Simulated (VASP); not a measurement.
# HfS2: single point with PBE

The system is HfS2, a slab with vacuum.

```xyz
3
Lattice="3.5953 0.0000 0.0000 -1.7977 3.1136 0.0000 0.0000 0.0000 22.4800" Properties=species:S:1:pos:R:3 pbc="T T T"
S     0.0000    2.0758    7.5295
S     1.7977    1.0379   10.4598
Hf    0.0000    0.0000    8.9933
```

```yaml
Program: VASP 6.6.1
Task: single point
Functional: PBE
Potentials_or_basis: VASP PAW PBE potentials, release 64 (S, Hf_pv)
Cutoff: 400 eV
k_mesh: 12 × 12 × 1
Occupations: gaussian, width 0.04 eV
Spin: no spin polarisation
Dipole_correction: yes
Further_INCAR_settings: ALGO = Normal; EDIFF = 1e-06; NBANDS = 18; NELMDL = -8
```

| Property | Result |
| --- | --- |
| Largest force | 0.029 eV/Å |
| Band gap on the k mesh | 1.15 eV (least direct gap 2.07 eV) |

Forces in eV/Å, atoms in the order of the input:
```
S    0.000  0.000 -0.029
S    0.000  0.000  0.005
Hf   0.000  0.000  0.024
```

Levels at points of the mesh, in eV from the valence-band top:
```csv
k point,band 9,band 10,band 11,band 12,band 13,band 14
"(0.00, 0.00, 0.00)",-1.01,0.00,0.00,2.07,2.07,2.71
"(0.50, 0.00, 0.00)",-2.41,-1.38,-1.04,1.15,4.23,4.36
```

Run time: 100 s on 1 thread of Intel Xeon 8481C, with other jobs on the host, peak memory 0.28 GiB.

Caveat: spin-orbit coupling is left out, which moves the levels of the heavy elements.
